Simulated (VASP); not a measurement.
Input of a VASP 6.6.1 run:

The input INCAR:

```
PREC = Accurate
ENCUT = 500
EDIFF = 1E-6
ISMEAR = 0
SIGMA = 0.1
LREAL = False
LASPH = True
NELM = 120
ALGO = Normal
ISIF = 2
LWAVE = False
LCHARG = False
GGA = PE
NBANDS = 12
GGA_COMPAT = False
```

Contents of KPOINTS:

```
Automatic mesh
0
Gamma
  6 6 6
```

The input POSCAR:

```
SiCl
1.0
    0.0000000000      2.8634850167      2.8634850167
    2.8634850167      0.0000000000      2.8634850167
    2.8634850167      2.8634850167      0.0000000000
Si Cl
1 1
Direct
    0.0000000000      0.0000000000      0.0000000000
    0.5000000000      0.5000000000      0.5000000000
```

Potentials or basis: VASP PAW PBE potentials, release 64 (Si, Cl).

Launch:

```bash
$ cat potpaw_PBE.64/Si/POTCAR potpaw_PBE.64/Cl/POTCAR > POTCAR
$ mpirun -np 1 vasp_std > vasp.out
```

(1) Predict the pressure.

(2) Estimate the band gap on the k mesh.

## Answers

(1) 0.1 GPa.

(2) zero (an odd number of electrons rules out a gap without spin polarisation).

Caveat: an odd number of electrons without spin polarisation forces a metal; a magnetic or distorted state may lie lower.

The PBE single point behind this (2 atoms in its input) needed 10 s of wall time on one MPI rank of Intel Xeon 8481C. The host was shared, so the time is rough.
